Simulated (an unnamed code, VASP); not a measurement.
## Au in VASP and in the unnamed code

File INCAR:

```
PREC = Accurate
ENCUT = 500
EDIFF = 1E-6
ISMEAR = 0
SIGMA = 0.1
LREAL = F
LASPH = T
NELM = 120
ALGO = Normal
ISIF = 2
LWAVE = F
LCHARG = F
GGA = PE
NBANDS = 12
GGA_COMPAT = F
```

File KPOINTS:

```
regular mesh
0
Gamma
  12 12 14
```

The input POSCAR:

```
Au
1.0
    2.9073219156     -0.0001881865      0.0435355770
   -1.4538239322      2.5180969158      0.0000000000
    1.4900348082      0.8602719976      2.4556743866
Au
1
Direct
    0.0000000000      0.0000000000      0.0000000000
```

Input for the unnamed code:

```yaml
crystal:
  lattice:
    - [2.9073219156, -0.0001881865, 0.043535577]
    - [-1.4538239322, 2.5180969158, 0.0]
    - [1.4900348082, 0.8602719976, 2.4556743866]
  atoms:
    - { symbol: Au, position: [0.0, 0.0, 0.0] }
basis:
  ecutwfc: 420
kpoints:
  mp_grid: { grid: [12, 12, 14] }
hamiltonian:
  xc: pbe
scf:
  occupations: { method: gaussian, width: 0.1 }
output:
  forces: true
  stress: true
  eigenvalues: true
```

Change from the starting cell: band edges of the strained film's bulk.

Alike in both runs: task single point; functional PBE; k mesh 12 × 12 × 14; occupations gaussian, width 0.1 eV; no spin polarisation.

|  | VASP | unnamed code |
| --- | --- | --- |
| version | VASP 6.6.1 | unnamed code |
| potentials or method | VASP PAW PBE potentials, release 64 (Au) | scalar-relativistic, plane waves, PAW |
| plane-wave cutoff (eV) | 500 | 420 |
| valence electrons in the cell | 11 | 19 |

The unnamed code gave:

| Property | Result |
| --- | --- |
| gap on the k mesh at the Fermi level (eV) | none |
| pressure (GPa) | 1.7 |
| traceless stress, the component that is largest in VASP (GPa) | -1.72 |

**Question.** What did VASP give for the same quantities?

**Answer.** gap on the k mesh at the Fermi level (eV): none; pressure (GPa): 1.5; traceless stress, the component that is largest in VASP (GPa): -1.73.

A gap of «none» marks a metal or a gap that the smearing closes. VASP's potentials hold 11 valence electrons a cell and the unnamed code's 19, so a difference there can come from the potentials and not from the codes.

Neither program's run includes spin-orbit coupling.

How long it took:

|  | VASP | unnamed code |
| --- | --- | --- |
| wall time | not given | 7.1 s |
| run on | 1 core | 1 thread |
| processor | Intel Xeon 8259CL | Arm Neoverse V1 |
| launch command | `mpirun -np 1 vasp_std > vasp.out` | `dft run input.yaml --threads 1 --pin off --max-ram 2560MiB --backend cpu --events-out ev --progress --plain --runs-dir out` |

Each time is that of a single run on a host shared with other jobs, which can slow it. A run may also have computed things that aren't shown. The unnamed code was a development build. These times show the scale of the cost.
